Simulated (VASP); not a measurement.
# Ga2SbP (P1) in VASP: single point with PBE

Aim: the single point of Ga2SbP with PBE.

Program: VASP 6.6.1. These are calculated values, not measurements. Logs are shortened: lines on timing, memory, paths and dates and some standing lists are left out, and cuts for length are marked.

### Step 1. The cell of the first run

The typed cell holds 16 atoms: a = 8.185 Å, b = 8.185 Å, c = 5.803 Å, α = 90.00°, β = 90.00°, γ = 90.00°.

### Step 2. Single point, PBE

Input file INCAR:

```
ALGO     = Normal         # electronic algorithm
EDIFF    = 1E-6           # SCF threshold, eV
ENCUT    = 400            # plane-wave cutoff, eV
GGA      = PE             # functional
GGA_COMPAT= F            
ISIF     = 2              # what is computed and relaxed
ISMEAR   = -1             # smearing method
LASPH    = T              # aspherical terms in the spheres
LCHARG   = T              # write CHGCAR
LELF     = T              # ELF
LREAL    = F              # projectors in reciprocal space
LVHAR    = T            
LWAVE    = F              # write WAVECAR
NBANDS   = 86             # bands
NELM     = 120            # most SCF steps
PREC     = Accurate       # precision mode
SIGMA    = 0.052          # smearing width, eV
```

Input file KPOINTS:

```
k-points
0
Gamma
  2 2 2
```

Input file POSCAR:

```
Ga2SbP
1.0
    8.1852437475      0.0000000000      0.0000000000
    0.0000000000      8.1852437475      0.0000000000
    0.0000000000      0.0000000000      5.8034925878
P Ga Sb
4 8 4
Direct
    0.0052592203     -0.0001048228      0.0016088588
   -0.0069578869      0.4972723019      0.0095209909
    0.5109401905     -0.0073375946     -0.0006871724
    0.4965481940      0.5076297210     -0.0052149632
   -0.0010479835      0.2510126837      0.7771701147
    0.2537774151      0.0000981034      0.2179282528
    0.0002442200      0.7500949501      0.7826213149
    0.2478995205      0.4975210422      0.2161617304
    0.5026089787      0.2509033406      0.7798130060
    0.7457405287     -0.0013104069      0.2250810146
    0.4964079416      0.7537665573      0.7697328690
    0.7510599794      0.5051246032      0.2278638217
    0.2509459783      0.2458299425      0.4955879510
    0.2512049810      0.7508667047      0.4962034424
    0.7496038224      0.2498992166      0.5018858827
    0.7486673811      0.7499211006      0.5070703469
```

Potentials or basis: VASP PAW PBE potentials, release 64 (P, Ga_d, Sb).

The run is started by

```
> cat potpaw_PBE.64/P/POTCAR potpaw_PBE.64/Ga_d/POTCAR potpaw_PBE.64/Sb/POTCAR > POTCAR
> mpirun -np 1 vasp_std > vasp.out
```

OUTCAR:

```text
EDIFF = 1E-6
   ENCUT = 400
   GGA = PE
   ISIF = 2
   ISMEAR = -1
   LASPH = T
   LREAL = F
   NELM = 120
   PREC = Accurate

 ion  position               nearest neighbor table
   1  0.005  1.000  0.002-   6 2.39   7 2.41   5 2.43  10 2.49
   2  0.993  0.497  0.010-  12 2.35   8 2.41   5 2.43   7 2.45
   3  0.511  0.993  0.999-  10 2.33  11 2.37   6 2.46   9 2.47
   4  0.497  0.508  0.995-  11 2.40   8 2.41   9 2.44  12 2.48
   5  0.999  0.251  0.777-   2 2.43   1 2.43  15 2.59  13 2.63
   6  0.254  0.000  0.218-   1 2.39   3 2.46  13 2.58  14 2.60
[... 8 lines left out ...]
  15  0.750  0.250  0.502-   9 2.59   5 2.59  10 2.61  12 2.63
  16  0.749  0.750  0.507-  11 2.57  12 2.58   7 2.61  10 2.61

  LATTYP: Found a simple tetragonal cell.
 ALAT       =     8.1852437475
 C/A-ratio  =     0.7090189085

  Lattice vectors:

 A1 = (   8.1852437475,   0.0000000000,   0.0000000000)
 A2 = (   0.0000000000,   8.1852437475,   0.0000000000)
 A3 = (   0.0000000000,   0.0000000000,   5.8034925878)

Analysis of symmetry for initial positions (statically):
=====================================================================
 Subroutine PRICEL returns:
 Original cell was already a primitive cell.

 Routine SETGRP: Setting up the symmetry group for a
 simple tetragonal supercell.

 Subroutine GETGRP returns: Found  1 space group operations
 (whereof  1 operations were pure point group operations)
 out of a pool of 16 trial point group operations.

The static configuration has the point symmetry C_1 .

Analysis of symmetry for dynamics (positions and initial velocities):
=====================================================================
 Subroutine PRICEL returns:
 Original cell was already a primitive cell.

 Routine SETGRP: Setting up the symmetry group for a
 simple tetragonal supercell.

 Subroutine GETGRP returns: Found  1 space group operations
 (whereof  1 operations were pure point group operations)
 out of a pool of 16 trial point group operations.

The dynamic configuration has the point symmetry C_1 .

 Subroutine INISYM returns: Found  1 space group operations
 (whereof  1 operations are pure point group operations),
 and found     1 'primitive' translations

----------------------------------------------------------------------------------------

                                     Primitive cell

  volume of cell :     388.8236

  direct lattice vectors                    reciprocal lattice vectors
     8.185243747  0.000000000  0.000000000     0.122171072  0.000000000  0.000000000
     0.000000000  8.185243747  0.000000000     0.000000000  0.122171072  0.000000000
     0.000000000  0.000000000  5.803492588     0.000000000  0.000000000  0.172310033

  length of vectors
     8.185243747  8.185243747  5.803492588     0.122171072  0.122171072  0.172310033

  position of ions in fractional coordinates (direct lattice)
     0.005259220  0.999895177  0.001608859
     0.993042113  0.497272302  0.009520991
     0.510940191  0.992662405  0.999312828
     0.496548194  0.507629721  0.994785037
     0.998952016  0.251012684  0.777170115
     0.253777415  0.000098103  0.217928253
[... 8 lines left out ...]
     0.749603822  0.249899217  0.501885883
     0.748667381  0.749921101  0.507070347

  ion indices of the primitive-cell ions
   primitive index   ion index
                 1           1
                 2           2
                 3           3
                 4           4
                 5           5
                 6           6
[... 8 lines left out ...]
                15          15
                16          16

----------------------------------------------------------------------------------------

 KPOINTS: k-points

Automatic generation of k-mesh.
 Grid dimensions read from file:
 generate k-points for:    2    2    2

 Generating k-lattice:

  Cartesian coordinates                     Fractional coordinates (reciprocal lattice)
     0.061085536  0.000000000  0.000000000     0.500000000  0.000000000  0.000000000
     0.000000000  0.061085536  0.000000000     0.000000000  0.500000000  0.000000000
     0.000000000  0.000000000  0.086155017     0.000000000  0.000000000  0.500000000

  Length of vectors
     0.061085536  0.061085536  0.086155017

  Shift w.r.t. Gamma in fractional coordinates (k-lattice)
     0.000000000  0.000000000  0.000000000

 Subroutine IBZKPT returns following result:
 ===========================================

 Found      8 irreducible k-points:

 Following reciprocal coordinates:
            Coordinates               Weight
  0.000000  0.000000  0.000000      1.000000
  0.500000  0.000000  0.000000      1.000000
  0.000000  0.500000  0.000000      1.000000
  0.500000  0.500000  0.000000      1.000000
  0.000000  0.000000  0.500000      1.000000
  0.500000  0.000000  0.500000      1.000000
  0.000000  0.500000  0.500000      1.000000
  0.500000  0.500000  0.500000      1.000000
   k-points           NKPTS =      8   k-points in BZ     NKDIM =      8   number of bands    NBANDS=     86
   number of dos      NEDOS =    301   number of ions     NIONS =     16
   total plane-waves  NPLWV = 116640
   dimension x,y,z NGX =    54 NGY =   54 NGZ =   40
   dimension x,y,z NGXF=   108 NGYF=  108 NGZF=   80
   ions per type =               4   8   4
   NGX,Y,Z   is equivalent  to a cutoff of  10.97, 10.97, 11.46 a.u.
   NGXF,Y,Z  is equivalent  to a cutoff of  21.94, 21.94, 22.92 a.u.
 SYSTEM =  unknown system
   PREC   = accura    normal or accurate (medium, high low for compatibility)
   ISTART =      0    job   : 0-new  1-cont  2-samecut
   ICHARG =      2    charge: 1-file 2-atom 10-const
   ISPIN  =      1    spin polarized calculation?
   LNONCOLLINEAR =      F non collinear calculations
   LSORBIT =      F    spin-orbit coupling
   LASPH  =      T    aspherical Exc in radial PAW
   ENCUT  =  400.0 eV  29.40 Ry    5.42 a.u.  13.35 13.35  9.46*2*pi/ulx,y,z
   NELM   =    120;   NELMIN=  2; NELMDL= -5     # of ELM steps
   EDIFF  = 0.1E-05   stopping-criterion for ELM
   LREAL  =      F    real-space projection
   EDIFFG = 0.1E-04   stopping-criterion for IOM
   NSW    =      0    number of steps for IOM
   IBRION =     -1    ionic relax: 0-MD 1-quasi-New 2-CG
   NFREE  =      0    steps in history (QN), initial steepest desc. (CG)
   ISIF   =      2    stress and relaxation
   ISYM   =      2    0-nonsym 1-usesym 2-fastsym
   POTIM  = 0.5000    time-step for ionic-motion
   TEBEG  =    0.0;   TEEND  =   0.0 temperature during run
   PSTRESS=    0.0 pullay stress
   NELECT =     144.0000    total number of electrons
   NUPDOWN=      -1.0000    fix difference up-down
   EMIN   =  10.00;   EMAX   =-10.00  energy-range for DOS
   EFERMI =   0.00;   METHOD = LEGACY
   ISMEAR =    -1;   SIGMA  =   0.05  broadening in eV -4-tet -1-fermi 0-gaus
   EFERMI_NEDOS =   21; number of points for ismear=-14 and -15
   IALGO  =     38    algorithm
   IMIX   =      4    mixing-type and parameters
     AMIX     =   0.40;   BMIX     =  1.00
     AMIX_MAG =   1.60;   BMIX_MAG =  1.00
  volume/ion in A,a.u.               =      24.30       163.99
  Fermi-wavevector in a.u.,A,eV,Ry     =   1.175650  2.221657 18.805337  1.382153
  Thomas-Fermi vector in A             =   2.312027
   LORBIT       =      0    0 simple, 1 ext, 2 COOP (PROOUT), +10 PAW based schemes
   GGA     = PE    functional components
   LHFCALC =     F    Hartree Fock is set to
   AEXX    =    0.0000 exact exchange contribution
   IVDW    =     0    specifies the selected vdW correction
   LEPSILON=     F    determine dielectric tensor
   LRPA    =     F    only Hartree local field effects (RPA)
 non-spin polarized calculation
  energy-cutoff  :      400.00
  volume of cell :      388.82
 maximum number of plane-waves:      7123
 NGX is ok and might be reduce to    54
   NGX = 27   NGY = 27   NGZ = 19

 number of electron     143.9999963 magnetization

 Free energy of the ion-electron system (eV)
  ---------------------------------------------------
  ext. energy  EPLUGINS =         0.00000000
  ---------------------------------------------------
  free energy    TOTEN  =       -63.98500873 eV

  energy without entropy =      -63.95856237  energy(sigma->0) =      -63.97178555

 E-fermi :   5.1069     XC(G=0):  -9.4372

 val. band max:        5.0591557006   @ k =   0.0000   0.0000   0.0000
 cond. band min:       5.1315697659   @ k =   0.0000   0.0000   0.0000
 fundamental gap:      0.0724140652
 Fermi energy:         5.1068603917

 k-point     1 :       0.0000    0.0000    0.0000
  band No.  band energies     occupation
      1     -10.1446      2.00000
      2     -10.1215      2.00000
      3     -10.1157      2.00000
      4     -10.1120      2.00000
      5     -10.0997      2.00000
      6     -10.0806      2.00000
[... 76 lines left out ...]
     83       8.0672      0.00000
     84       8.1393      0.00000

 k-point     2 :       0.5000    0.0000    0.0000
  band No.  band energies     occupation
      1     -10.1407      2.00000
      2     -10.1214      2.00000
      3     -10.1105      2.00000
      4     -10.1051      2.00000
      5     -10.1028      2.00000
      6     -10.0911      2.00000
[... 76 lines left out ...]
     83       8.1306      0.00000
     84       8.1952      0.00000

 k-point     3 :       0.0000    0.5000    0.0000
  band No.  band energies     occupation
      1     -10.1410      2.00000
      2     -10.1234      2.00000
      3     -10.1106      2.00000
      4     -10.1049      2.00000
      5     -10.1002      2.00000
      6     -10.0900      2.00000
[... 76 lines left out ...]
     83       8.1080      0.00000
     84       8.1641      0.00000

 k-point     4 :       0.5000    0.5000    0.0000
  band No.  band energies     occupation
      1     -10.1388      2.00000
      2     -10.1205      2.00000
      3     -10.1079      2.00000
      4     -10.1035      2.00000
      5     -10.0953      2.00000
      6     -10.0846      2.00000
[... 76 lines left out ...]
     83       8.7517      0.00000
     84       8.9309      0.00000

 k-point     5 :       0.0000    0.0000    0.5000
  band No.  band energies     occupation
      1     -10.1393      2.00000
      2     -10.1205      2.00000
      3     -10.1021      2.00000
      4     -10.1002      2.00000
      5     -10.0974      2.00000
      6     -10.0826      2.00000
[... 76 lines left out ...]
     83       8.6892      0.00000
     84       8.8674      0.00000

 k-point     6 :       0.5000    0.0000    0.5000
  band No.  band energies     occupation
      1     -10.1364      2.00000
      2     -10.1188      2.00000
      3     -10.1031      2.00000
      4     -10.0977      2.00000
      5     -10.0949      2.00000
      6     -10.0817      2.00000
[... 76 lines left out ...]
     83       8.5843      0.00000
     84       8.6232      0.00000

 k-point     7 :       0.0000    0.5000    0.5000
  band No.  band energies     occupation
      1     -10.1370      2.00000
      2     -10.1202      2.00000
      3     -10.0993      2.00000
      4     -10.0988      2.00000
      5     -10.0948      2.00000
      6     -10.0814      2.00000
[... 76 lines left out ...]
     83       8.5558      0.00000
     84       8.6314      0.00000

 k-point     8 :       0.5000    0.5000    0.5000
  band No.  band energies     occupation
      1     -10.1346      2.00000
      2     -10.1170      2.00000
      3     -10.0991      2.00000
      4     -10.0979      2.00000
      5     -10.0919      2.00000
      6     -10.0782      2.00000
[... 76 lines left out ...]
     83       9.3082      0.00000
     84       9.3475      0.00000
 [bands above 84 left out]

------------------------ aborting loop because EDIFF is reached ----------------------------------------

  FORCE on cell =-STRESS in cart. coord.  units (eV):
  Direction    XX          YY          ZZ          XY          YZ          ZX
  --------------------------------------------------------------------------------------
  -------------------------------------------------------------------------------------
  Total        6.9452181      5.5883433      4.2699693      0.0113314      0.7900572      0.4919500
  in kB       28.6182981     23.0271924     17.5947323      0.0466918      3.2554906      2.0271175
  external PRESSURE =      23.0800742 kB  Pullay stress =       0.0000000 kB

 VOLUME and BASIS-vectors are now :
 -----------------------------------------------------------------------------
  energy-cutoff  :      400.00
  volume of cell :      388.82
      direct lattice vectors                 reciprocal lattice vectors
     8.185243747  0.000000000  0.000000000     0.122171072  0.000000000  0.000000000
     0.000000000  8.185243747  0.000000000     0.000000000  0.122171072  0.000000000
     0.000000000  0.000000000  5.803492588     0.000000000  0.000000000  0.172310033

 POSITION                                       TOTAL-FORCE (eV/Angst)
 -----------------------------------------------------------------------------------
      0.04305      8.18439      0.00934        -0.372991      0.069394      0.040591
      8.12829      4.07029      0.05526         0.460399      0.174510     -0.519556
      4.18217      8.12518      5.79950        -0.812728      0.614552     -0.156679
      4.06437      4.15507      5.77323         0.243122     -0.401984      0.191146
      8.17667      2.05460      4.51030         0.148984     -0.125560      0.020938
      2.07723      0.00080      1.26474         0.179912     -0.157551     -0.087965
[... 8 lines left out ...]
      6.13569      2.04549      2.91269        -0.026630      0.096376     -0.223949
      6.12803      6.13829      2.94278         0.273521      0.169576     -0.118596
 -----------------------------------------------------------------------------------
    total drift:                               -0.001240     -0.000400     -0.002774

  FREE ENERGIE OF THE ION-ELECTRON SYSTEM (eV)
  ---------------------------------------------------
  free  energy   TOTEN  =       -63.9850087342 eV

  energy  without entropy=      -63.9585623712  energy(sigma->0) =      -63.97178555
```

Wall time 6.9 min (1 thread of Intel Xeon 8259CL, shared host); peak memory 0.41 GiB.

What came out:

* Free energy: -63.9850 eV
* Pressure: 2.3 GPa
* Largest force: 1.031 eV/Å
* Band gap on the k mesh: 0.07 eV

Forces in eV/Å, atoms in the order of the input:
```
P   -0.373  0.069  0.041
P    0.460  0.175 -0.520
P   -0.813  0.615 -0.157
P    0.243 -0.402  0.191
Ga   0.149 -0.126  0.021
Ga   0.180 -0.158 -0.088
Ga   0.135 -0.095 -0.083
Ga   0.090  0.075  0.280
Ga  -0.210 -0.017  0.043
Ga   0.767 -0.032  0.183
Ga   0.095 -0.227  0.159
Ga  -0.574 -0.258  0.004
Sb   0.083  0.318  0.315
Sb  -0.480 -0.203 -0.047
Sb  -0.027  0.096 -0.224
Sb   0.274  0.170 -0.119
```

Stress tensor (GPa, compression positive):
```
2.86 0.00 0.20
0.00 2.30 0.33
0.20 0.33 1.76
```

Caveat: the k points lie up to 0.54 Å⁻¹ apart; the atoms stand as in a frame of molecular dynamics; spin-orbit coupling is left out, which moves the levels of the heavy elements; forces of over 1 eV/Å act on the atoms, so gaps and moduli don't describe the material at rest.
